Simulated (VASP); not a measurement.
# B17N18 (a cell with a defect) in VASP: notebook

The runs below take B17N18 (a cell with a defect) through single point, with LDA, PBE.

All numbers are computed with VASP 6.6.1; they aren't measurements. Logs are shortened: lines on timing, memory, paths and dates and some standing lists are left out, and cuts for length are marked.

## Step 1: The cell of the first run

The cell holds a defect, 35 atoms: a = 7.465 Å, b = 7.465 Å, c = 6.495 Å, α = 90.00°, β = 90.00°, γ = 120.00°.

## Step 2: Single point, LDA

The input, INCAR:

```
  PREC = Accurate
  ENCUT = 520
  EDIFF = 1E-6
  ISMEAR = -1
  SIGMA = 0.01
  LREAL = Auto
  LASPH = True
  NELM = 120
  ALGO = Normal
  ISIF = 2
  LWAVE = False
  LCHARG = True
  GGA = CA
  LELF = True
  LVHAR = True
  NELECT = 144.0
  NBANDS = 94
  GGA_COMPAT = False
```

The input, KPOINTS:

```
Automatic mesh
0
Gamma
  1 1 1
  0.25 0.25 0.25
```

The input, POSCAR:

```
B17N18
1.0
    7.4650312800      0.0000000000      0.0000000000
   -3.7325156400      6.4649067300      0.0000000000
    0.0000000000      0.0000000000      6.4954828800
B N
17 18
Direct
    0.1207600800      0.2267408200      0.2526085000
    0.2149051800      0.1034200000      0.6870178600
    0.1198323900      0.5604488300      0.2604658400
    0.2223482500      0.4502262200      0.7143741800
    0.1200361500      0.8963925200      0.2606655400
    0.2129053100      0.7747917500      0.7591638500
    0.4502453700      0.2247221700      0.3587528700
    0.5418856400      0.1061539800      0.7030680200
    0.4553597700      0.5597062500      0.2747463100
    0.4554191600      0.8964587700      0.2599919600
    0.5421023500      0.7702053200      0.7405677000
    0.7842480200      0.2263139700      0.2587223600
    0.8805902200      0.1086360600      0.7336839500
    0.7823374600      0.5585501000      0.2669679900
    0.8757966500      0.4475553200      0.7677193500
    0.7860781900      0.8937870200      0.2474384900
    0.8769432400      0.7670061700      0.7800925500
    0.1050252200      0.2197152100      0.7040687800
    0.2291618400      0.1166819500      0.2654564200
    0.1025163000      0.5521343000      0.7546463100
    0.2306807700      0.4500066400      0.2561468900
    0.1044464200      0.8894479200      0.7564687900
    0.2307890800      0.7836973500      0.2644757600
    0.4200116000      0.1809515800      0.5998102200
    0.5652181200      0.1161649100      0.2755439600
    0.4341548400      0.5627995800      0.6888265200
    0.5648302400      0.4508847200      0.2901394500
    0.4360905600      0.8902519200      0.7652672000
    0.5641009300      0.7832501200      0.2490815300
    0.7672408600      0.2203601200      0.7301366000
    0.8967459500      0.1167697000      0.2389145300
    0.7750279200      0.5548454900      0.8159354400
    0.8975894400      0.4499529900      0.2658467100
    0.7705256400      0.8872681600      0.7555693100
    0.8967662200      0.7833288500      0.2566247800
```

Potentials or basis: VASP PAW LDA potentials, release 64 (B, N).

Run with:

```
cat potpaw_LDA.64/B/POTCAR potpaw_LDA.64/N/POTCAR > POTCAR
mpirun -np 1 vasp_std > vasp.out
```

OUTCAR:

```text
PREC = Accurate
   ENCUT = 520
   EDIFF = 1E-6
   ISMEAR = -1
   LREAL = Auto
   LASPH = True
   NELM = 120
   ISIF = 2
   GGA = CA
   NELECT = 144.0

 ion  position               nearest neighbor table
   1  0.121  0.227  0.253-  19 1.41  21 1.44  31 1.45
   2  0.215  0.103  0.687-  24 1.45  22 1.46  18 1.47
   3  0.120  0.560  0.260-  21 1.43  33 1.44  23 1.44
   4  0.222  0.450  0.714-  26 1.38  20 1.46  18 1.49
   5  0.120  0.896  0.261-  19 1.42  35 1.44  23 1.44
   6  0.213  0.775  0.759-  20 1.44  22 1.44  28 1.44
   7  0.450  0.225  0.359-  27 1.53  25 1.54  19 1.55  24 1.59
   8  0.542  0.106  0.703-  24 1.45  28 1.45  30 1.47
   9  0.455  0.560  0.275-  27 1.41  29 1.45  21 1.46
  10  0.455  0.896  0.260-  25 1.42  29 1.44  23 1.45
  11  0.542  0.770  0.741-  26 1.38  28 1.47  34 1.48
  12  0.784  0.226  0.259-  25 1.42  31 1.44  33 1.45
  13  0.881  0.109  0.734-  34 1.44  30 1.46  18 1.46
[... 10 lines left out ...]
  24  0.420  0.181  0.600-   8 1.45   2 1.45   7 1.59
  25  0.565  0.116  0.276-  12 1.42  10 1.42   7 1.54
  26  0.434  0.563  0.689-   4 1.38  11 1.38
  27  0.565  0.451  0.290-  14 1.41   9 1.41   7 1.53
  28  0.436  0.890  0.765-   6 1.44   8 1.45  11 1.47
  29  0.564  0.783  0.249-  16 1.44  10 1.44   9 1.45
  30  0.767  0.220  0.730-  13 1.46   8 1.47  15 1.49
  31  0.897  0.117  0.239-  12 1.44  16 1.44   1 1.45
  32  0.775  0.555  0.816-  15 1.38  17 1.39
  33  0.898  0.450  0.266-   3 1.44  12 1.45  14 1.45
  34  0.771  0.887  0.756-  13 1.44  17 1.47  11 1.48
  35  0.897  0.783  0.257-  16 1.43   5 1.44  14 1.45

  LATTYP: Found a hexagonal cell.
 ALAT       =     7.4650312800
 C/A-ratio  =     0.8701213212

  Lattice vectors:

 A1 = (   7.4650312800,   0.0000000000,   0.0000000000)
 A2 = (  -3.7325156400,   6.4649067300,   0.0000000000)
 A3 = (   0.0000000000,   0.0000000000,   6.4954828800)

Analysis of symmetry for initial positions (statically):
=====================================================================
 Subroutine PRICEL returns:
 Original cell was already a primitive cell.

 Routine SETGRP: Setting up the symmetry group for a
 hexagonal supercell.

 Subroutine GETGRP returns: Found  1 space group operations
 (whereof  1 operations were pure point group operations)
 out of a pool of 24 trial point group operations.

The static configuration has the point symmetry C_1 .

Analysis of symmetry for dynamics (positions and initial velocities):
[... 158 lines left out ...]
   EDIFF  = 0.1E-05   stopping-criterion for ELM
   LREAL  =      T    real-space projection
   EDIFFG = 0.1E-04   stopping-criterion for IOM
   NSW    =      0    number of steps for IOM
   IBRION =     -1    ionic relax: 0-MD 1-quasi-New 2-CG
   NFREE  =      0    steps in history (QN), initial steepest desc. (CG)
   ISIF   =      2    stress and relaxation
   ISYM   =      2    0-nonsym 1-usesym 2-fastsym
   POTIM  = 0.5000    time-step for ionic-motion
   TEBEG  =    0.0;   TEEND  =   0.0 temperature during run
   PSTRESS=    0.0 pullay stress
   NELECT =     144.0000    total number of electrons
   NUPDOWN=      -1.0000    fix difference up-down
   EMIN   =  10.00;   EMAX   =-10.00  energy-range for DOS
   EFERMI =   0.00;   METHOD = LEGACY
   ISMEAR =    -1;   SIGMA  =   0.01  broadening in eV -4-tet -1-fermi 0-gaus
   EFERMI_NEDOS =   21; number of points for ismear=-14 and -15
   IALGO  =     38    algorithm
   IMIX   =      4    mixing-type and parameters
     AMIX     =   0.40;   BMIX     =  1.00
     AMIX_MAG =   1.60;   BMIX_MAG =  1.00
  volume/ion in A,a.u.               =       8.96        60.44
  Fermi-wavevector in a.u.,A,eV,Ry     =   1.263166  2.387038 21.709310  1.595589
  Thomas-Fermi vector in A             =   2.396537
   LORBIT       =      0    0 simple, 1 ext, 2 COOP (PROOUT), +10 PAW based schemes
   GGA     = CA    functional components
   LHFCALC =     F    Hartree Fock is set to
   AEXX    =    0.0000 exact exchange contribution
   IVDW    =     0    specifies the selected vdW correction
   LEPSILON=     F    determine dielectric tensor
   LRPA    =     F    only Hartree local field effects (RPA)
 non-spin polarized calculation
  energy-cutoff  :      520.00
  volume of cell :      313.48
 maximum number of plane-waves:      8452
   NGX = 27   NGY = 27   NGZ = 25

 number of electron     143.9999993 magnetization

 Free energy of the ion-electron system (eV)
  ---------------------------------------------------
  ext. energy  EPLUGINS =         0.00000000
  ---------------------------------------------------
  free energy    TOTEN  =      -319.28339445 eV

  energy without entropy =     -319.28339445  energy(sigma->0) =     -319.28339445

 E-fermi :   4.6547     XC(G=0): -10.7131

 val. band max:        4.4220995563   @ k =   0.2500   0.5000   0.2500
 cond. band min:       6.2807506685   @ k =  -0.2500  -0.2500   0.2500
 fundamental gap:      1.8586511122
 Fermi energy:         4.6547162637

 k-point     1 :       0.2500    0.2500    0.2500
  band No.  band energies     occupation
      1     -15.5261      2.00000
      2     -15.0685      2.00000
      3     -14.8656      2.00000
      4     -14.3698      2.00000
      5     -13.9458      2.00000
      6     -13.6119      2.00000
[... 511 lines left out ...]
     83       8.8829      0.00000
     84       9.1684      0.00000
 [bands above 84 left out]

------------------------ aborting loop because EDIFF is reached ----------------------------------------

  FORCE on cell =-STRESS in cart. coord.  units (eV):
  Direction    XX          YY          ZZ          XY          YZ          ZX
  --------------------------------------------------------------------------------------
  -------------------------------------------------------------------------------------
  Total       19.4279292     17.4403562     20.5893995     -0.5367354      0.0687789     -0.0414011
  in kB       99.2960005     89.1375300    105.2322667     -2.7432507      0.3515286     -0.2116009
  external PRESSURE =      97.8885991 kB  Pullay stress =       0.0000000 kB

 VOLUME and BASIS-vectors are now :
 -----------------------------------------------------------------------------
  energy-cutoff  :      520.00
  volume of cell :      313.48
      direct lattice vectors                 reciprocal lattice vectors
     7.465031280  0.000000000  0.000000000     0.133957912  0.077340636  0.000000000
    -3.732515640  6.464906730  0.000000000     0.000000000  0.154681273  0.000000000
     0.000000000  0.000000000  6.495482880     0.000000000  0.000000000  0.153953142

 POSITION                                       TOTAL-FORCE (eV/Angst)
 -----------------------------------------------------------------------------------
      0.05516      1.46586      1.64081        -0.172286      0.062780      0.006845
      1.21826      0.66860      4.46251        -0.010827     -0.036323     -0.008741
     -1.19733      3.62325      1.69185        -0.177052      0.092232      0.023598
     -0.02064      2.91067      4.64021         0.255479     -0.021649     -0.157029
     -2.44973      5.79509      1.69315        -0.183041      0.054485     -0.022117
     -1.30258      5.00896      4.93114         0.145956     -0.021574      0.054814
[... 27 lines left out ...]
      2.44026      5.73611      4.90779        -0.153099      0.037961     -0.040097
      3.77060      5.06415      1.66690         0.190713     -0.076778     -0.050616
 -----------------------------------------------------------------------------------
    total drift:                               -0.004058      0.001647      0.001147

  FREE ENERGIE OF THE ION-ELECTRON SYSTEM (eV)
  ---------------------------------------------------
  free  energy   TOTEN  =      -319.2833944529 eV

  energy  without entropy=     -319.2833944529  energy(sigma->0) =     -319.28339445
```

OSZICAR:

```text
N       E                     dE             d eps       ncg     rms          rms(c)
DAV:   1     0.717453358249E+03    0.71745E+03   -0.74519E+04  1128   0.144E+03
DAV:   2    -0.296192024093E+03   -0.10136E+04   -0.95792E+03  1416   0.321E+02
DAV:   3    -0.358106691117E+03   -0.61915E+02   -0.61337E+02  1336   0.830E+01
DAV:   4    -0.359204005504E+03   -0.10973E+01   -0.10946E+01  1344   0.114E+01
DAV:   5    -0.359231753646E+03   -0.27748E-01   -0.27731E-01  1328   0.171E+00    0.339E+01
DAV:   6    -0.323673469590E+03    0.35558E+02   -0.10414E+02  1240   0.302E+01    0.145E+01
DAV:   7    -0.320446163394E+03    0.32273E+01   -0.49999E+00  1328   0.715E+00    0.886E+00
DAV:   8    -0.319303515494E+03    0.11426E+01   -0.31434E+00  1272   0.557E+00    0.122E+00
DAV:   9    -0.319285297588E+03    0.18218E-01   -0.20134E-01  1304   0.163E+00    0.706E-01
DAV:  10    -0.319283698376E+03    0.15992E-02   -0.21808E-02  1328   0.514E-01    0.317E-01
DAV:  11    -0.319283287619E+03    0.41076E-03   -0.23874E-03  1312   0.199E-01    0.111E-01
DAV:  12    -0.319283376471E+03   -0.88852E-04   -0.53647E-04  1344   0.102E-01    0.488E-02
DAV:  13    -0.319283390866E+03   -0.14395E-04   -0.11876E-04  1344   0.464E-02    0.212E-02
DAV:  14    -0.319283394025E+03   -0.31596E-05   -0.16276E-05  1336   0.179E-02    0.640E-03
DAV:  15    -0.319283394453E+03   -0.42778E-06   -0.27695E-06  1032   0.689E-03
   1 F= -.31928339E+03 E0= -.31928339E+03  d E =-.988085E-11
```

It took 6.2 min on 1 thread of Intel Xeon (Emerald Rapids), shared host; peak memory 0.36 GiB.

Results:

* Free energy: -319.2834 eV
* Largest force: 0.479 eV/Å

Forces on the atoms (eV/Å):
```
B   -0.172  0.063  0.007
B   -0.011 -0.036 -0.009
B   -0.177  0.092  0.024
B    0.255 -0.022 -0.157
B   -0.183  0.054 -0.022
B    0.146 -0.022  0.055
B   -0.116  0.061 -0.025
B    0.124 -0.073  0.018
B   -0.135  0.079 -0.013
B   -0.232  0.078  0.033
B    0.270 -0.093 -0.042
B   -0.187  0.139  0.054
B    0.192  0.013 -0.001
B   -0.163  0.112 -0.060
B    0.175  0.043 -0.004
B   -0.144  0.080 -0.011
B    0.004  0.013 -0.011
N   -0.142 -0.139  0.040
N    0.111 -0.116  0.244
N   -0.251  0.075 -0.014
N    0.134 -0.067  0.101
N   -0.034  0.015 -0.101
N    0.153 -0.063  0.011
N   -0.022 -0.181 -0.074
N    0.164 -0.077  0.059
N   -0.428  0.163  0.138
N    0.140 -0.024  0.087
N   -0.224  0.024 -0.236
N    0.205 -0.100  0.118
N   -0.126 -0.023 -0.117
N    0.220 -0.097  0.123
N    0.259  0.170 -0.119
N    0.155 -0.102 -0.004
N   -0.153  0.038 -0.040
N    0.191 -0.077 -0.051
```

Caveat: the cell carries a net charge on a neutralising background, which shifts energy and pressure; the cell is charged against a uniform background, so pressure and absolute levels hang on convention.

(Continued in part 2 of 3.)
